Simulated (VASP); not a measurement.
# HfO2 (Fm-3m) in VASP: a series of runs

Runs on HfO2. Level: PBE. Tasks: single point, relaxation of cell and atoms.

All numbers are computed with VASP 6.6.1; they aren't measurements. Logs are shortened: lines on timing, memory, paths and dates and some standing lists are left out, and cuts for length are marked.

**1. The cell of the first run**

The structure is cubic, space group Fm-3m (No. 225). The conventional cell has a = 5.095 Å, b = 5.095 Å, c = 5.095 Å, α = 90.00°, β = 90.00°, γ = 90.00°. Within 2.9 Å of Hf (site symmetry m-3m) lie 8 O at 2.21 Å. O (site symmetry -43m) has 4 Hf at 2.21 Å and 6 O at 2.55 Å within 2.9 Å.

**2. Single point, PBE**

The input, INCAR:

```
  PREC = Accurate
  ENCUT = 600
  EDIFF = 1E-6
  ISMEAR = 0
  SIGMA = 0.1
  LREAL = False
  LASPH = True
  NELM = 120
  ALGO = Normal
  ISIF = 2
  LWAVE = False
  LCHARG = False
  GGA = PE
  NBANDS = 18
  GGA_COMPAT = False
```

The input, KPOINTS:

```
Automatic mesh
0
Gamma
  8 8 8
```

The input, POSCAR:

```
HfO2
1.0
    0.0000000000      2.5476040193      2.5476040193
    2.5476040193      0.0000000000      2.5476040193
    2.5476040193      2.5476040193      0.0000000000
Hf O
1 2
Direct
    0.0000000000      0.0000000000      0.0000000000
    0.2500000000      0.2500000000      0.2500000000
    0.7500000000      0.7500000000      0.7500000000
```

Potentials or basis: VASP PAW PBE potentials, release 64 (Hf_pv, O).

Started as:

```
cat potpaw_PBE.64/Hf_pv/POTCAR potpaw_PBE.64/O/POTCAR > POTCAR
mpirun -np 1 vasp_std > vasp.out
```

OUTCAR:

```text
PREC = Accurate
   ENCUT = 600
   EDIFF = 1E-6
   ISMEAR = 0
   LREAL = False
   LASPH = True
   NELM = 120
   ISIF = 2
   GGA = PE

 ion  position               nearest neighbor table
   1  0.000  0.000  0.000-   3 2.21   3 2.21   3 2.21   2 2.21   3 2.21   2 2.21   2 2.21   2 2.21

   2  0.250  0.250  0.250-   1 2.21   1 2.21   1 2.21   1 2.21
   3  0.750  0.750  0.750-   1 2.21   1 2.21   1 2.21   1 2.21

  LATTYP: Found a face centered cubic cell.
 ALAT       =     5.0952080386

  Lattice vectors:

 A1 = (   0.0000000000,   2.5476040193,   2.5476040193)
 A2 = (   2.5476040193,   0.0000000000,   2.5476040193)
 A3 = (   2.5476040193,   2.5476040193,   0.0000000000)

Analysis of symmetry for initial positions (statically):
=====================================================================
 Subroutine PRICEL returns:
 Original cell was already a primitive cell.

 Routine SETGRP: Setting up the symmetry group for a
 face centered cubic supercell.

 Subroutine GETGRP returns: Found 48 space group operations
 (whereof 48 operations were pure point group operations)
 out of a pool of 48 trial point group operations.

The static configuration has the point symmetry O_h .

Analysis of symmetry for dynamics (positions and initial velocities):
=====================================================================
 Subroutine PRICEL returns:
 Original cell was already a primitive cell.

 Routine SETGRP: Setting up the symmetry group for a
 face centered cubic supercell.

 Subroutine GETGRP returns: Found 48 space group operations
 (whereof 48 operations were pure point group operations)
 out of a pool of 48 trial point group operations.

The dynamic configuration has the point symmetry O_h .

 Subroutine INISYM returns: Found 48 space group operations
 (whereof 48 operations are pure point group operations),
 and found     1 'primitive' translations

----------------------------------------------------------------------------------------

                                     Primitive cell

  volume of cell :      33.0694

  direct lattice vectors                    reciprocal lattice vectors
     0.000000000  2.547604019  2.547604019    -0.196262840  0.196262840  0.196262840
     2.547604019  0.000000000  2.547604019     0.196262840 -0.196262840  0.196262840
     2.547604019  2.547604019  0.000000000     0.196262840  0.196262840 -0.196262840

  length of vectors
     3.602856156  3.602856156  3.602856156     0.339937211  0.339937211  0.339937211

  position of ions in fractional coordinates (direct lattice)
     0.000000000  0.000000000  0.000000000
     0.250000000  0.250000000  0.250000000
     0.750000000  0.750000000  0.750000000

  ion indices of the primitive-cell ions
   primitive index   ion index
                 1           1
                 2           2
                 3           3

----------------------------------------------------------------------------------------

 KPOINTS: Automatic mesh

Automatic generation of k-mesh.
 Grid dimensions read from file:
 generate k-points for:    8    8    8

 Generating k-lattice:

  Cartesian coordinates                     Fractional coordinates (reciprocal lattice)
    -0.024532855  0.024532855  0.024532855     0.125000000  0.000000000  0.000000000
     0.024532855 -0.024532855  0.024532855     0.000000000  0.125000000  0.000000000
     0.024532855  0.024532855 -0.024532855     0.000000000  0.000000000  0.125000000

  Length of vectors
     0.042492151  0.042492151  0.042492151

  Shift w.r.t. Gamma in fractional coordinates (k-lattice)
     0.000000000  0.000000000  0.000000000

 Subroutine IBZKPT returns following result:
 ===========================================

 Found     29 irreducible k-points:

 Following reciprocal coordinates:
            Coordinates               Weight
  0.000000  0.000000  0.000000      1.000000
  0.125000  0.000000  0.000000      8.000000
  0.250000  0.000000  0.000000      8.000000
  0.375000  0.000000  0.000000      8.000000
  0.500000  0.000000  0.000000      4.000000
  0.125000  0.125000  0.000000      6.000000
[... 16 lines left out ...]
  0.500000  0.250000  0.125000     48.000000
 -0.375000  0.250000  0.125000     24.000000
 [... further k-points ...]
   k-points           NKPTS =     29   k-points in BZ     NKDIM =     29   number of bands    NBANDS=     18
   number of dos      NEDOS =    301   number of ions     NIONS =      3
   total plane-waves  NPLWV =  27000
   dimension x,y,z NGX =    30 NGY =   30 NGZ =   30
   dimension x,y,z NGXF=    60 NGYF=   60 NGZF=   60
   ions per type =               1   2
   NGX,Y,Z   is equivalent  to a cutoff of  13.84, 13.84, 13.84 a.u.
   NGXF,Y,Z  is equivalent  to a cutoff of  27.69, 27.69, 27.69 a.u.
 SYSTEM =  unknown system
   PREC   = accura    normal or accurate (medium, high low for compatibility)
   ISTART =      0    job   : 0-new  1-cont  2-samecut
   ICHARG =      2    charge: 1-file 2-atom 10-const
   ISPIN  =      1    spin polarized calculation?
   LNONCOLLINEAR =      F non collinear calculations
   LSORBIT =      F    spin-orbit coupling
   LASPH  =      T    aspherical Exc in radial PAW
   ENCUT  =  600.0 eV  44.10 Ry    6.64 a.u.   7.20  7.20  7.20*2*pi/ulx,y,z
   NELM   =    120;   NELMIN=  2; NELMDL= -5     # of ELM steps
   EDIFF  = 0.1E-05   stopping-criterion for ELM
   LREAL  =      F    real-space projection
[... 7 lines left out ...]
   TEBEG  =    0.0;   TEEND  =   0.0 temperature during run
   PSTRESS=    0.0 pullay stress
   NELECT =      22.0000    total number of electrons
   NUPDOWN=      -1.0000    fix difference up-down
   EMIN   =  10.00;   EMAX   =-10.00  energy-range for DOS
   EFERMI =   0.00;   METHOD = LEGACY
   ISMEAR =     0;   SIGMA  =   0.10  broadening in eV -4-tet -1-fermi 0-gaus
   EFERMI_NEDOS =   21; number of points for ismear=-14 and -15
   IALGO  =     38    algorithm
   IMIX   =      4    mixing-type and parameters
     AMIX     =   0.40;   BMIX     =  1.00
     AMIX_MAG =   1.60;   BMIX_MAG =  1.00
  volume/ion in A,a.u.               =      11.02        74.39
  Fermi-wavevector in a.u.,A,eV,Ry     =   1.429137  2.700677 27.788974  2.042432
  Thomas-Fermi vector in A             =   2.549123
   LORBIT       =      0    0 simple, 1 ext, 2 COOP (PROOUT), +10 PAW based schemes
   GGA     = PE    functional components
   LHFCALC =     F    Hartree Fock is set to
   AEXX    =    0.0000 exact exchange contribution
   IVDW    =     0    specifies the selected vdW correction
   LEPSILON=     F    determine dielectric tensor
   LRPA    =     F    only Hartree local field effects (RPA)
 non-spin polarized calculation
 Gauss-broadening in eV      SIGMA  =   0.10
  energy-cutoff  :      600.00
  volume of cell :       33.07
 maximum number of plane-waves:      1124
 NGX is ok and might be reduce to    30
   NGX = 15   NGY = 15   NGZ = 15

 number of electron      21.9999994 magnetization

 Free energy of the ion-electron system (eV)
  ---------------------------------------------------
  ext. energy  EPLUGINS =         0.00000000
  ---------------------------------------------------
  free energy    TOTEN  =       -30.24963596 eV

  energy without entropy =      -30.24963596  energy(sigma->0) =      -30.24963596

 E-fermi :   4.5617     XC(G=0): -11.7589

 val. band max:        4.1503321955   @ k =   0.5000   0.5000   0.0000
 cond. band min:       7.9129381414   @ k =   0.5000   0.5000   0.0000
 fundamental gap:      3.7626059459
 Fermi energy:         4.5616717875

 k-point     1 :       0.0000    0.0000    0.0000
  band No.  band energies     occupation
      1     -25.6048      2.00000
      2     -25.6048      2.00000
      3     -25.6048      2.00000
      4     -14.4884      2.00000
      5     -11.5307      2.00000
      6      -1.1010      2.00000
[... 10 lines left out ...]
     17      14.3856      0.00000
     18      17.5546      0.00000

 k-point     2 :       0.1250    0.0000    0.0000
  band No.  band energies     occupation
      1     -25.6674      2.00000
      2     -25.6116      2.00000
      3     -25.6116      2.00000
      4     -14.2881      2.00000
      5     -11.6940      2.00000
      6      -0.9533      2.00000
[... 10 lines left out ...]
     17      14.1297      0.00000
     18      17.5187      0.00000

 k-point     3 :       0.2500    0.0000    0.0000
  band No.  band energies     occupation
      1     -25.8130      2.00000
      2     -25.6282      2.00000
      3     -25.6282      2.00000
      4     -13.8111      2.00000
      5     -12.0275      2.00000
      6      -0.5874      2.00000
[... 10 lines left out ...]
     17      13.6670      0.00000
     18      16.6651      0.00000

 k-point     4 :       0.3750    0.0000    0.0000
  band No.  band energies     occupation
      1     -25.9517      2.00000
      2     -25.6446      2.00000
      3     -25.6446      2.00000
      4     -13.3937      2.00000
      5     -12.2303      2.00000
      6      -0.2214      2.00000
[... 375 lines left out ...]
      4     -13.4042      2.00000
      5     -12.2748      2.00000
      6      -0.5949      2.00000
[... 10 lines left out ...]
     17      13.8626      0.00000
     18      17.1976      0.00000

 k-point    23 :       0.5000    0.2500    0.1250
  band No.  band energies     occupation
      1     -25.9254      2.00000
      2     -25.7461      2.00000
      3     -25.6679      2.00000
      4     -13.0268      2.00000
      5     -12.4321      2.00000
      6      -0.5988      2.00000
[... 10 lines left out ...]
     17      14.8021      0.00000
     18      17.0269      0.00000

 k-point    24 :      -0.3750    0.2500    0.1250
  band No.  band energies     occupation
      1     -25.9521      2.00000
      2     -25.7666      2.00000
      3     -25.6771      2.00000
      4     -12.9375      2.00000
      5     -12.4144      2.00000
      6      -0.6027      2.00000
[... 10 lines left out ...]
     17      15.0465      0.00000
     18      17.0008      0.00000

 [... further k-points ...]

------------------------ aborting loop because EDIFF is reached ----------------------------------------

  FORCE on cell =-STRESS in cart. coord.  units (eV):
  Direction    XX          YY          ZZ          XY          YZ          ZX
  --------------------------------------------------------------------------------------
  -------------------------------------------------------------------------------------
  Total       -0.7289348     -0.7289348     -0.7289348     -0.0000000      0.0000000      0.0000000
  in kB      -35.3161635    -35.3161635    -35.3161635     -0.0000000      0.0000000      0.0000000
  external PRESSURE =     -35.3161635 kB  Pullay stress =       0.0000000 kB

 VOLUME and BASIS-vectors are now :
 -----------------------------------------------------------------------------
  energy-cutoff  :      600.00
  volume of cell :       33.07
      direct lattice vectors                 reciprocal lattice vectors
     0.000000000  2.547604019  2.547604019    -0.196262840  0.196262840  0.196262840
     2.547604019  0.000000000  2.547604019     0.196262840 -0.196262840  0.196262840
     2.547604019  2.547604019  0.000000000     0.196262840  0.196262840 -0.196262840

 POSITION                                       TOTAL-FORCE (eV/Angst)
 -----------------------------------------------------------------------------------
      0.00000      0.00000      0.00000         0.000000      0.000000     -0.000000
      1.27380      1.27380      1.27380         0.000000      0.000000      0.000000
      3.82141      3.82141      3.82141        -0.000000     -0.000000     -0.000000
 -----------------------------------------------------------------------------------
    total drift:                                0.000000     -0.000000      0.000000

  FREE ENERGIE OF THE ION-ELECTRON SYSTEM (eV)
  ---------------------------------------------------
  free  energy   TOTEN  =       -30.2496359595 eV

  energy  without entropy=      -30.2496359595  energy(sigma->0) =      -30.24963596
```

Run time: 30 s. Hardware: 1 thread of Intel Xeon 8259CL, shared host; peak memory 0.18 GiB.

Results:

| Item | Value |
| --- | --- |
| Free energy | -30.2496 eV |
| Pressure | -3.5 GPa |
| Band gap on the k mesh | 3.76 eV |

Levels at points of the mesh, in eV from the valence-band top:
```csv
k point,band 7,band 8,band 9,band 10,band 11,band 12,band 13,band 14,band 15,band 16
"(0.00, 0.00, 0.00)",-5.25,-5.25,-0.60,-0.60,-0.60,3.85,3.85,5.72,10.24,10.24
"(0.50, 0.00, 0.00)",-4.23,-3.02,-2.69,-1.81,-1.81,4.55,4.55,6.85,9.02,9.22
"(0.50, 0.50, 0.00)",-3.43,-3.43,-1.50,-1.50,0.00,3.76,5.43,6.50,8.03,8.03
```

Caveat: the cell stands under tension; spin-orbit coupling is left out, which moves the levels of the heavy elements. A k mesh can miss the band edges.

**3. Single point, PBE**

The input, INCAR:

```
SYSTEM = HfO2
PREC = Accurate
ENCUT = 600
EDIFF = 1E-6
ISMEAR = 0
SIGMA = 0.02
LREAL = .False.
LASPH = .True.
NELM = 120
ALGO = Normal
ISIF = 2
LWAVE = .False.
LCHARG = .True.
GGA = PE
LELF = .True.
LVHAR = .True.
NBANDS = 18
GGA_COMPAT = .False.
```

The input, KPOINTS:

```
Automatic mesh
0
Gamma
  8 8 8
  0 0 0
```

The input, POSCAR:

```
HfO2
1.0
    0.0000000000      2.5487474451      2.5487474451
    2.5487474451      0.0000000000      2.5487474451
    2.5487474451      2.5487474451      0.0000000000
Hf O
1 2
Direct
    0.0000000000      0.0000000000      0.0000000000
    0.2500000000      0.2500000000      0.2500000000
    0.7500000000      0.7500000000      0.7500000000
```

Potentials or basis: VASP PAW PBE potentials, release 64 (Hf_pv, O).

Started as:

```
cat potpaw_PBE.64/Hf_pv/POTCAR potpaw_PBE.64/O/POTCAR > POTCAR
mpirun -np 1 vasp_std > vasp.out
```

Wall time 33 s (1 thread of Intel Xeon 8259CL, shared host); peak memory 0.18 GiB.

The run converged. Its results:

* Free energy: -30.2487 eV
* Pressure: -3.9 GPa
* Band gap on the k mesh: 3.76 eV

Levels at points of the mesh, in eV from the valence-band top:
```csv
k point,band 9,band 10,band 11,band 12,band 13,band 14
"(0.00, 0.00, 0.00)",-0.60,-0.60,-0.60,3.84,3.84,5.71
"(0.50, 0.00, 0.00)",-2.69,-1.81,-1.81,4.55,4.55,6.83
"(0.50, 0.50, 0.00)",-1.50,-1.50,0.00,3.76,5.42,6.49
```

Caveat: the cell stands under tension; spin-orbit coupling is left out, which moves the levels of the heavy elements. A k mesh can miss the band edges.

**4. Relaxation of cell and atoms, PBE**

The input, INCAR:

```
ALGO = Normal
EDIFF = 1E-7
EDIFFG = -0.002
ENCUT = 600
GGA = PE
GGA_COMPAT = F
IBRION = 2
ISIF = 3
ISMEAR = 0
LASPH = T
LCHARG = F
LREAL = F
LWAVE = F
NELM = 120
NELMIN = 4
NSW = 100
PREC = Accurate
SIGMA = 0.02
```

The input, KPOINTS:

```
k-points
0
Gamma
  8 8 8
```

The input, POSCAR:

```
HfO2
1.0
    0.0000000000      2.5476040193      2.5476040193
    2.5476040193      0.0000000000      2.5476040193
    2.5476040193      2.5476040193      0.0000000000
Hf O
1 2
Direct
    0.0000000000      0.0000000000      0.0000000000
    0.2500000000      0.2500000000      0.2500000000
    0.7500000000      0.7500000000      0.7500000000
```

Started as:

```
cat potpaw_PBE.64/Hf_pv/POTCAR potpaw_PBE.64/O/POTCAR > POTCAR
mpirun -np 1 vasp_std > vasp.out
```

Run time: 81 s. Hardware: 1 thread of Intel Xeon 8259CL, shared host; peak memory 0.18 GiB.

Results (log left out):

- Free energy: -30.2550 eV
- Relaxed volume: 10.86 Å³/atom
- Relaxed cell: a = 3.586 Å, b = 3.586 Å, c = 3.586 Å, α = 60.00°, β = 60.00°, γ = 60.00°
- Space group after relaxing (to 0.1 Å): Fm-3m (No. 225)
- Energy gained by relaxing: 1.8 meV/atom
- Ionic steps: 3
- Pressure after relaxing: 0.0 GPa
- Band gap on the k mesh: 3.80 eV

The path:
| step | energy change (eV) | largest force (eV/Å) | pressure (GPa) | volume (Å³) |
| --- | --- | --- | --- | --- |
| 1 | 0.0000 | 0.0000 | -3.54 | 33.07 |
| 2 | 0.0061 | 0.0000 | 5.52 | 31.92 |
| 3 | -0.0053 | 0.0000 | -0.01 | 32.59 |

Final structure:
```
Hf O
1.0
     0.00000    2.53536    2.53536
     2.53536    0.00000    2.53536
     2.53536    2.53536    0.00000
Hf O
1 2
Direct
  0.00000 0.00000 0.00000
  0.25000 0.25000 0.25000
  0.75000 0.75000 0.75000
```

Levels at points of the mesh, in eV from the valence-band top:
```csv
k point,band 8,band 9,band 10,band 11,band 12,band 13,band 14,band 15
"(0.00, 0.00, 0.00)",-5.34,-0.61,-0.61,-0.61,3.88,3.88,5.84,10.42
"(0.50, 0.00, 0.00)",-3.04,-2.73,-1.83,-1.83,4.61,4.61,6.98,9.07
"(0.50, 0.50, 0.00)",-3.46,-1.53,-1.53,0.00,3.80,5.50,6.63,8.16
```

Caveat: spin-orbit coupling is left out, which moves the levels of the heavy elements. A k mesh can miss the band edges.

**5. The runs side by side**

```tsv
task	cell	smearing	gap on the mesh (eV)	pressure (GPa)
single point	a = 3.603 Å, angles 60.0°, 3 atoms	gaussian 0.1 eV	3.76	-3.5
single point	a = 3.604 Å, angles 60.0°, 3 atoms	gaussian 0.02 eV	3.76	-3.9
relaxation of cell and atoms	relaxed from a = 3.603 Å, angles 60.0°, 3 atoms	gaussian 0.02 eV	3.80	0.0
```

Alike in all rows: level PBE; potentials or basis VASP PAW PBE potentials, release 64 (Hf_pv, O); no spin polarisation; k mesh 8 × 8 × 8; cutoff (eV) 600.

Caveats: spin-orbit coupling is left out, which moves the levels of the heavy elements; the cell stands under tension (at least some runs).

Total energies depend on the potentials used, so only differences within one code and one set of settings carry meaning.
